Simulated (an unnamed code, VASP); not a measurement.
One calculation of Pt, two programs

```xyz
1
Lattice="0.0000 1.9457 1.9457 1.9457 0.0000 1.9457 1.9457 1.9457 0.0000" Properties=species:S:1:pos:R:3 pbc="T T T"
Pt    0.0000    0.0000    0.0000
```

Alike in both runs: task relaxation of cell and atoms; functional LDA; k mesh 26 × 26 × 26; occupations gaussian, width 0.1 eV; no spin polarisation.

|  | VASP | unnamed code |
| --- | --- | --- |
| version | VASP 6.6.1 | unnamed code |
| potentials or method | VASP PAW LDA potentials, release 64 (Pt), cutoff 600 eV | scalar-relativistic, plane waves, PAW |
| valence electrons in the cell | 10 | 18 |

VASP gave:

* gap on the k mesh at the Fermi level, each at its own relaxed structure (eV): none
* relaxed volume (Å³/atom): 14.80
* relaxed cell length with the largest relative difference (Å): 2.756

**Question.** What did the unnamed code give for the same quantities?

**Answer.** gap on the k mesh at the Fermi level, each at its own relaxed structure (eV): none; relaxed volume (Å³/atom): 14.76; relaxed cell length with the largest relative difference (Å): 2.753.

LDA's correlation is that of Perdew and Zunger in VASP and of Perdew and Wang (1992) in the unnamed code. A gap of «none» marks a metal or a gap that the smearing closes. VASP's potentials hold 10 valence electrons a cell and the unnamed code's 18, so a difference there can come from the potentials and not from the codes.

Neither program's run includes spin-orbit coupling.

Cost of the runs:

- unnamed code: 7.8 s of wall time on 4 threads of an Intel Xeon Platinum 8259CL (Skylake/Cascade Lake), started by `dft run input.yaml --threads 4 --pin off --max-ram 10240MiB --backend cpu --events-out ev --progress --plain --runs-dir out`.

Each run was timed once on a host shared with other jobs, which can slow it. The unnamed code's time covers its whole relaxation, of 4 steps. The unnamed code was a development build. These times show the scale of the cost.
